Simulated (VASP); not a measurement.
Wanted: the native input for a VASP 6.6.1 run.

- Task: relaxation of shape and atoms at fixed volume
- Functional: r2SCAN
- Potentials or basis: VASP PAW PBE potentials, release 64 (C, O)
- Cutoff: 600 eV
- k mesh: 8 × 8 × 8
- Occupations: gaussian, width 0.02 eV
- Spin: no spin polarisation
- Dipole correction: no
- Further INCAR settings: ALGO = Normal; EDIFF = 1e-06; IBRION = 2; EDIFFG = -0.01; NSW = 50; ISIF = 4

Crystal: CO2.

```
C O
1.0
    -2.03006    2.03006    3.02581
     2.03006   -2.03006    3.02581
     2.03006    2.03006   -3.02581
C O
2 4
Direct
  0.75000 0.25000 0.50000
  0.00000 0.00000 0.00000
  0.71746 0.12500 0.09246
  0.03254 0.62500 0.90754
  0.37500 0.28254 0.40754
  0.87500 0.96746 0.59246
```

One way to write it, as run:

POSCAR

```
CO2
1.0
   -2.0300607175      2.0300607175      3.0258144987
    2.0300607175     -2.0300607175      3.0258144987
    2.0300607175      2.0300607175     -3.0258144987
C O
2 4
Direct
    0.7500000000      0.2500000000      0.5000000000
    0.0000000000      0.0000000000      0.0000000000
    0.7174567009      0.1250000000      0.0924567009
    0.0325432991      0.6250000000      0.9075432991
    0.3750000000      0.2825432991      0.4075432991
    0.8750000000      0.9674567009      0.5924567009
```

INCAR.step1

```
SYSTEM = CO2
PREC = Accurate
ENCUT = 600
ISMEAR = 0
SIGMA = 0.02
LREAL = .FALSE.
LASPH = .TRUE.
NELM = 100
GGA = PE
ALGO = Normal
EDIFF = 1E-4
LWAVE = .TRUE.
LCHARG = .FALSE.
```

INCAR.step2

```
SYSTEM = CO2
PREC = Accurate
ENCUT = 600
EDIFF = 1E-6
ISMEAR = 0
SIGMA = 0.02
LREAL = .FALSE.
LASPH = .TRUE.
NELM = 100
ALGO = Normal
ISIF = 4
LWAVE = .FALSE.
LCHARG = .FALSE.
METAGGA = R2SCAN
LMIXTAU = .TRUE.
IBRION = 2
NSW = 50
EDIFFG = -0.01
ISTART = 1
```

KPOINTS

```
Automatic mesh
0
G
  8 8 8
  0 0 0
```

Potentials or basis: VASP PAW PBE potentials, release 64 (C, O).

Launch:

```sh
$ cat potpaw_PBE.64/C/POTCAR potpaw_PBE.64/O/POTCAR > POTCAR
$ cp INCAR.step1 INCAR
$ mpirun -np 1 vasp_std > vasp.out
$ cp INCAR.step2 INCAR
$ mpirun -np 1 vasp_std > vasp.out
```

Results of the run:

| Quantity | Value |
| --- | --- |
| Energy gained by relaxing | 2.4 meV/atom |
| Ionic steps | 5 |
| Pressure after relaxing | -12.0 GPa |
| Band gap on the k mesh | 8.28 eV (least direct gap 8.67 eV) |

Caveat: the PAW data sets were made with another functional, which shifts forces and pressure a little.

It took 22 min on 1 thread of Oxide Virtual Turin-like Processor (shared host), peak memory 0.2 GiB.
